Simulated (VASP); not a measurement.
Input of a VASP 6.6.1 run:

Contents of INCAR:

```
PREC = Accurate ; ENCUT = 500
EDIFF = 1E-6 ; ISMEAR = 0
SIGMA = 0.2 ; LREAL = False
LASPH = True ; NELM = 120
ALGO = Normal ; ISIF = 2
LWAVE = False ; LCHARG = False
GGA = PE ; NBANDS = 44
GGA_COMPAT = False
```

File KPOINTS:

```
regular mesh
0
Gamma
  4 4 4
```

File POSCAR:

```
Zn2B3
1.0
    4.8547336800      0.0000000000      0.0000000000
    0.0000000000      4.8547336800      0.0000000000
    0.0000000000      0.0000000000      4.8547336800
Zn B
4 6
Direct
    0.2500000000      0.2500000000      0.2500000000
    0.2500000000      0.7500000000      0.7500000000
    0.7500000000      0.7500000000      0.2500000000
    0.7500000000      0.2500000000      0.7500000000
    0.0000000000      0.5000000000      0.5000000000
    0.0000000000      0.5000000000      0.0000000000
    0.5000000000      0.0000000000      0.5000000000
    0.0000000000      0.0000000000      0.5000000000
    0.5000000000      0.0000000000      0.0000000000
    0.5000000000      0.5000000000      0.0000000000
```

Potentials or basis: VASP PAW PBE potentials, release 64 (Zn, B).

Run with:

```sh
$ cat potpaw_PBE.64/Zn/POTCAR potpaw_PBE.64/B/POTCAR > POTCAR
$ mpirun -np 1 vasp_std > vasp.out
```

Q: Estimate the pressure.

A: 1.2 GPa.

Q: Predict the band gap on the k mesh.

A: Zero (bands 33 and 34 overlap by 1.25 eV).

Time and hardware: the PBE single point behind this (10 atoms in its input) took 50 s of wall time on one MPI rank of Intel Xeon (Emerald Rapids). The host was shared, so the time is rough.
